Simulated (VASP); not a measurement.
# SiGeH2 in VASP: single point with r2SCANh

Aim: the single point of SiGeH2 with r2SCANh.

All numbers are computed with VASP 6.6.1; they aren't measurements. Logs are shortened: lines on timing, memory, paths and dates and some standing lists are left out, and cuts for length are marked.

### Step 1. The cell of the first run

The cell holds a slab with vacuum, 4 atoms: a = 3.934 Å, b = 3.934 Å, c = 31.105 Å, α = 90.00°, β = 90.00°, γ = 120.00°.

### Step 2. Single point, r2SCANh

The input, POSCAR:

```
SiGeH2
1.0
    3.9342551494      0.0000000000      0.0000000000
   -1.9671275747      3.4071649043      0.0000000000
    0.0000000000      0.0000000000     31.1052000000
Si Ge H
1 1 2
Direct
    0.3333333333      0.6666666667      0.3326469565
    0.6666666667      0.3333333333      0.3094191998
    0.3333333333      0.6666666667      0.3805662280
    0.6666666667      0.3333333333      0.2601145519
```

The input, INCAR.step1:

```
SYSTEM = SiGeH2
PREC     = Accurate       ! precision mode
ENCUT    = 450            ! plane-wave cutoff, eV
EDIFF    = 1E-5           ! SCF threshold, eV
ISMEAR   = 0              ! smearing method
SIGMA    = 0.01           ! smearing width, eV
LREAL    = .FALSE.        ! projectors in reciprocal space
LASPH    = .TRUE.         ! aspherical terms in the spheres
NELM     = 120            ! most SCF steps
ALGO     = Normal         ! electronic algorithm
ISIF     = 2              ! what is computed and relaxed
LWAVE    = .TRUE.         ! write WAVECAR
LCHARG   = .FALSE.        ! write CHGCAR
LDIPOL   = .TRUE.       
IDIPOL   = 3            
DIPOL    = 0.5 0.5 0.321
GGA      = PE             ! functional
NBANDS   = 18             ! bands
GGA_COMPAT= .FALSE.      
NELMDL   = -8
```

The input, INCAR.step2:

```
SYSTEM = SiGeH2
PREC     = Accurate       ! precision mode
ENCUT    = 450            ! plane-wave cutoff, eV
EDIFF    = 1E-6           ! SCF threshold, eV
ISMEAR   = 0              ! smearing method
SIGMA    = 0.01           ! smearing width, eV
LREAL    = .FALSE.        ! projectors in reciprocal space
LASPH    = .TRUE.         ! aspherical terms in the spheres
NELM     = 120            ! most SCF steps
ALGO     = Normal         ! electronic algorithm
ISIF     = 2              ! what is computed and relaxed
LWAVE    = .FALSE.        ! write WAVECAR
LCHARG   = .FALSE.        ! write CHGCAR
LDIPOL   = .TRUE.       
IDIPOL   = 3            
DIPOL    = 0.5 0.5 0.321
METAGGA  = R2SCAN         ! meta-GGA
LHFCALC  = .TRUE.         ! exact exchange
AEXX     = 0.1            ! exact-exchange fraction
LMIXTAU  = .TRUE.       
PRECFOCK = Normal       
ISTART   = 1            
NBANDS   = 18             ! bands
GGA_COMPAT= .FALSE.
```

The input, KPOINTS:

```
Automatic mesh
0
G
  6 6 1
  0 0 0
```

Potentials or basis: VASP PAW PBE potentials, release 64 (Si, Ge_d, H).

The run is started by

```bash
> cat potpaw_PBE.64/Si/POTCAR potpaw_PBE.64/Ge_d/POTCAR potpaw_PBE.64/H/POTCAR > POTCAR
> cp INCAR.step1 INCAR
> mpirun -np 1 vasp_std > vasp.out
> cp INCAR.step2 INCAR
> mpirun -np 1 vasp_std > vasp.out
```

OUTCAR:

```text
SYSTEM = SiGeH2
   PREC = Accurate
   ENCUT = 450
   EDIFF = 1E-6
   ISMEAR = 0
   LREAL = .FALSE.
   LASPH = .TRUE.
   NELM = 120
   ISIF = 2
   METAGGA = R2SCAN
   LHFCALC = .TRUE.
   AEXX = 0.1
   PRECFOCK = Normal
   ISTART = 1

 ion  position               nearest neighbor table
   1  0.333  0.667  0.333-   3 1.49   2 2.38   2 2.38   2 2.38
   2  0.667  0.333  0.309-   4 1.53   1 2.38   1 2.38   1 2.38
   3  0.333  0.667  0.381-   1 1.49
   4  0.667  0.333  0.260-   2 1.53

  LATTYP: Found a hexagonal cell.
 ALAT       =     3.9342551494
 C/A-ratio  =     7.9062487863

  Lattice vectors:

 A1 = (   3.9342551494,   0.0000000000,   0.0000000000)
 A2 = (  -1.9671275747,   3.4071649043,   0.0000000000)
 A3 = (   0.0000000000,   0.0000000000,  31.1052000000)

Analysis of symmetry for initial positions (statically):
=====================================================================
 Subroutine PRICEL returns:
 Original cell was already a primitive cell.

 Routine SETGRP: Setting up the symmetry group for a
 hexagonal supercell.

 Subroutine GETGRP returns: Found  6 space group operations
 (whereof  6 operations were pure point group operations)
 out of a pool of 24 trial point group operations.

The static configuration has the point symmetry C_3v.

Analysis of symmetry for dynamics (positions and initial velocities):
=====================================================================
 Subroutine PRICEL returns:
 Original cell was already a primitive cell.

 Routine SETGRP: Setting up the symmetry group for a
 hexagonal supercell.

 Subroutine GETGRP returns: Found  6 space group operations
 (whereof  6 operations were pure point group operations)
 out of a pool of 24 trial point group operations.

The dynamic configuration has the point symmetry C_3v.

 Subroutine INISYM returns: Found  6 space group operations
 (whereof  6 operations are pure point group operations),
 and found     1 'primitive' translations

----------------------------------------------------------------------------------------

                                     Primitive cell

  volume of cell :     416.9545

  direct lattice vectors                    reciprocal lattice vectors
     3.934255149  0.000000000  0.000000000     0.254177719  0.146749575  0.000000000
    -1.967127575  3.407164904  0.000000000     0.000000000  0.293499149  0.000000000
     0.000000000  0.000000000 31.105200000     0.000000000  0.000000000  0.032148965

  length of vectors
     3.934255149  3.934255149 31.105200000     0.293499149  0.293499149  0.032148965

  position of ions in fractional coordinates (direct lattice)
     0.333333333  0.666666667  0.332646956
     0.666666667  0.333333333  0.309419200
     0.333333333  0.666666667  0.380566228
     0.666666667  0.333333333  0.260114552

  ion indices of the primitive-cell ions
   primitive index   ion index
                 1           1
                 2           2
                 3           3
                 4           4

----------------------------------------------------------------------------------------

 KPOINTS: Automatic mesh

Automatic generation of k-mesh.
 Grid dimensions read from file:
 generate k-points for:    6    6    1

 Generating k-lattice:

  Cartesian coordinates                     Fractional coordinates (reciprocal lattice)
     0.042362953  0.024458262  0.000000000     0.166666667  0.000000000  0.000000000
     0.000000000  0.048916525  0.000000000     0.000000000  0.166666667  0.000000000
     0.000000000  0.000000000  0.032148965     0.000000000  0.000000000  1.000000000

  Length of vectors
     0.048916525  0.048916525  0.032148965

  Shift w.r.t. Gamma in fractional coordinates (k-lattice)
     0.000000000  0.000000000  0.000000000

 Subroutine IBZKPT returns following result:
 ===========================================

 Found      7 irreducible k-points:

 Following reciprocal coordinates:
            Coordinates               Weight
  0.000000  0.000000  0.000000      1.000000
  0.166667  0.000000  0.000000      6.000000
  0.333333  0.000000  0.000000      6.000000
  0.500000 -0.000000  0.000000      3.000000
  0.166667  0.166667  0.000000      6.000000
  0.333333  0.166667  0.000000     12.000000
  0.333333  0.333333  0.000000      2.000000
   k-points           NKPTS =      7   k-points in BZ     NKDIM =     36   number of bands    NBANDS=     18
   number of dos      NEDOS =    301   number of ions     NIONS =      4
   total plane-waves  NPLWV = 169344
   dimension x,y,z NGX =    28 NGY =   28 NGZ =  216
   dimension x,y,z NGXF=    56 NGYF=   56 NGZF=  432
   ions per type =               1   1   2
   NGX,Y,Z   is equivalent  to a cutoff of  11.83, 11.83, 11.54 a.u.
   NGXF,Y,Z  is equivalent  to a cutoff of  23.66, 23.66, 23.09 a.u.
 SYSTEM =  SiGeH2
   PREC   = accura    normal or accurate (medium, high low for compatibility)
   ISTART =      1    job   : 0-new  1-cont  2-samecut
   ICHARG =      0    charge: 1-file 2-atom 10-const
   ISPIN  =      1    spin polarized calculation?
   LNONCOLLINEAR =      F non collinear calculations
   LSORBIT =      F    spin-orbit coupling
   LASPH  =      T    aspherical Exc in radial PAW
   ENCUT  =  450.0 eV  33.07 Ry    5.75 a.u.   6.80  6.80 53.80*2*pi/ulx,y,z
   NELM   =    120;   NELMIN=  2; NELMDL=  0     # of ELM steps
   EDIFF  = 0.1E-05   stopping-criterion for ELM
   LREAL  =      F    real-space projection
   EDIFFG = 0.1E-04   stopping-criterion for IOM
   NSW    =      0    number of steps for IOM
   IBRION =     -1    ionic relax: 0-MD 1-quasi-New 2-CG
   NFREE  =      0    steps in history (QN), initial steepest desc. (CG)
   ISIF   =      2    stress and relaxation
   ISYM   =      3    0-nonsym 1-usesym 2-fastsym
   POTIM  = 0.5000    time-step for ionic-motion
   TEBEG  =    0.0;   TEEND  =   0.0 temperature during run
   PSTRESS=    0.0 pullay stress
   NELECT =      20.0000    total number of electrons
   NUPDOWN=      -1.0000    fix difference up-down
   EMIN   =  10.00;   EMAX   =-10.00  energy-range for DOS
   EFERMI =   0.00;   METHOD = LEGACY
   ISMEAR =     0;   SIGMA  =   0.01  broadening in eV -4-tet -1-fermi 0-gaus
   EFERMI_NEDOS =   21; number of points for ismear=-14 and -15
   IALGO  =     38    algorithm
   IMIX   =      1    mixing-type and parameters
     AMIX     =   0.40;   BMIX     =  1.00
     AMIX_MAG =   1.60;   BMIX_MAG =  1.00
  volume/ion in A,a.u.               =     104.24       703.44
  Fermi-wavevector in a.u.,A,eV,Ry     =   0.594824  1.124055  4.813956  0.353816
  Thomas-Fermi vector in A             =   1.644554
   LORBIT       =      0    0 simple, 1 ext, 2 COOP (PROOUT), +10 PAW based schemes
   METAGGA = R2SCAN    functional components
   LHFCALC =     T    Hartree Fock is set to
   PRECFOCK=normal    Normal, Fast or Accurate (Low or Medium for compatibility)
   ENCUT4O =  -1.0   cutoff for four orbital integrals eV
   NKREDX  =     1    reduce k-point grid by
   NKREDY  =     1    reduce k-point grid by
   NKREDZ  =     1    reduce k-point grid by
   AEXX    =    0.1000 exact exchange contribution
   HFSCREEN=    0.0000 screening length (either q_TF or 0.3 A-1)
   HFSCREENC=   0.0000 screening length for correlation (either q_TF or 0.3 A-1)
   ENCUTFOCK=  -1.0 apply spherical cutoff to Coloumb kernel
   IVDW    =     0    specifies the selected vdW correction
   LEPSILON=     F    determine dielectric tensor
   LRPA    =     F    only Hartree local field effects (RPA)
 non-spin polarized calculation
 Gauss-broadening in eV      SIGMA  =   0.01
  energy-cutoff  :      450.00
  volume of cell :      416.95
 maximum number of plane-waves:      9093
 NGX is ok and might be reduce to    28
  NGX = 24; NGY = 24; NGZ =168

 number of electron      20.0000001 magnetization

 dipolmoment           0.000000      0.000000     -0.000875 electrons x Angstroem

 Free energy of the ion-electron system (eV)
  ---------------------------------------------------
  ext. energy  EPLUGINS =         0.00000000
  ---------------------------------------------------
  free energy    TOTEN  =       -29.62025505 eV

  energy without entropy =      -29.62025505  energy(sigma->0) =      -29.62025505

 E-fermi :  -4.3074     XC(G=0):  -1.4113

 val. band max:       -4.3817761474   @ k =   0.0000   0.0000   0.0000
 cond. band min:      -1.6231963922   @ k =   0.0000   0.0000   0.0000
 fundamental gap:      2.7585797552
 Fermi energy:        -4.3073538014

 k-point     1 :       0.0000    0.0000    0.0000
  band No.  band energies     occupation
      1     -29.8452      2.00000
      2     -29.8219      2.00000
      3     -29.8219      2.00000
      4     -29.7757      2.00000
      5     -29.7757      2.00000
      6     -16.1887      2.00000
[... 10 lines left out ...]
     17       1.3690      0.00000
     18       1.9322      0.00000

 k-point     2 :       0.1667    0.0000    0.0000
  band No.  band energies     occupation
      1     -29.8438      2.00000
      2     -29.8223      2.00000
      3     -29.8197      2.00000
      4     -29.7764      2.00000
      5     -29.7756      2.00000
      6     -15.8663      2.00000
[... 10 lines left out ...]
     17       1.7645      0.00000
     18       2.2237      0.00000

 k-point     3 :       0.3333    0.0000    0.0000
  band No.  band energies     occupation
      1     -29.8415      2.00000
      2     -29.8228      2.00000
      3     -29.8154      2.00000
      4     -29.7780      2.00000
      5     -29.7755      2.00000
      6     -14.9607      2.00000
[... 10 lines left out ...]
     17       3.0102      0.00000
     18       3.0864      0.00000

 k-point     4 :       0.5000   -0.0000    0.0000
  band No.  band energies     occupation
      1     -29.8405      2.00000
      2     -29.8230      2.00000
      3     -29.8133      2.00000
      4     -29.7788      2.00000
      5     -29.7754      2.00000
      6     -14.0969      2.00000
[... 10 lines left out ...]
     17       4.3449      0.00000
     18       4.3529      0.00000

 k-point     5 :       0.1667    0.1667    0.0000
  band No.  band energies     occupation
      1     -29.8418      2.00000
      2     -29.8225      2.00000
      3     -29.8168      2.00000
      4     -29.7774      2.00000
      5     -29.7757      2.00000
      6     -15.2455      2.00000
[... 10 lines left out ...]
     17       2.5110      0.00000
     18       2.6781      0.00000

 k-point     6 :       0.3333    0.1667    0.0000
  band No.  band energies     occupation
      1     -29.8398      2.00000
      2     -29.8223      2.00000
      3     -29.8145      2.00000
      4     -29.7782      2.00000
      5     -29.7760      2.00000
      6     -14.1863      2.00000
[... 10 lines left out ...]
     17       3.9401      0.00000
     18       4.0349      0.00000

 k-point     7 :       0.3333    0.3333    0.0000
  band No.  band energies     occupation
      1     -29.8387      2.00000
      2     -29.8213      2.00000
      3     -29.8152      2.00000
      4     -29.7774      2.00000
      5     -29.7772      2.00000
      6     -13.4414      2.00000
[... 10 lines left out ...]
     17       5.0401      0.00000
     18       5.0465      0.00000

------------------------ aborting loop because EDIFF is reached ----------------------------------------

 vacuum level on the upper side and lower side of the slab       (xc-potential included)        -0.010         0.002

  FORCE on cell =-STRESS in cart. coord.  units (eV):
  Direction    XX          YY          ZZ          XY          YZ          ZX
  --------------------------------------------------------------------------------------
  -------------------------------------------------------------------------------------
  Total       -0.2237471     -0.2237471     -0.2018100      0.0000000      0.0000000      0.0000000
  in kB       -0.8597641     -0.8597641     -0.7754693      0.0000000      0.0000000      0.0000000
  external PRESSURE =      -0.8316658 kB  Pullay stress =       0.0000000 kB

 VOLUME and BASIS-vectors are now :
 -----------------------------------------------------------------------------
  energy-cutoff  :      450.00
  volume of cell :      416.95
      direct lattice vectors                 reciprocal lattice vectors
     3.934255149  0.000000000  0.000000000     0.254177719  0.146749575  0.000000000
    -1.967127575  3.407164904  0.000000000     0.000000000  0.293499149  0.000000000
     0.000000000  0.000000000 31.105200000     0.000000000  0.000000000  0.032148965

 POSITION                                       TOTAL-FORCE (eV/Angst)
 -----------------------------------------------------------------------------------
     -0.00000      2.27144     10.34705         0.000000     -0.000000      0.047434
      1.96713      1.13572      9.62455        -0.000000      0.000000      0.006190
     -0.00000      2.27144     11.83759         0.000000     -0.000000     -0.063456
      1.96713      1.13572      8.09092         0.000000     -0.000000      0.009832
 -----------------------------------------------------------------------------------
    total drift:                               -0.000001      0.000003      0.001826

  FREE ENERGIE OF THE ION-ELECTRON SYSTEM (eV)
  ---------------------------------------------------
  free  energy   TOTEN  =       -29.6202550496 eV

  energy  without entropy=      -29.6202550496  energy(sigma->0) =      -29.62025505

 vacuum level on the upper side and lower side of the slab         1.065         1.077
```

It took 40 min on 1 thread of Intel Xeon 8259CL, shared host; peak memory 0.56 GiB.

What came out:

* Free energy: -29.6203 eV
* Largest force: 0.063 eV/Å
* Band gap on the k mesh: 2.76 eV

Forces on the atoms (eV/Å):
```
Si   0.000  0.000  0.047
Ge   0.000  0.000  0.006
H    0.000  0.000 -0.063
H    0.000  0.000  0.010
```

Caveat: the PAW data sets were made with another functional, which shifts forces and pressure a little.
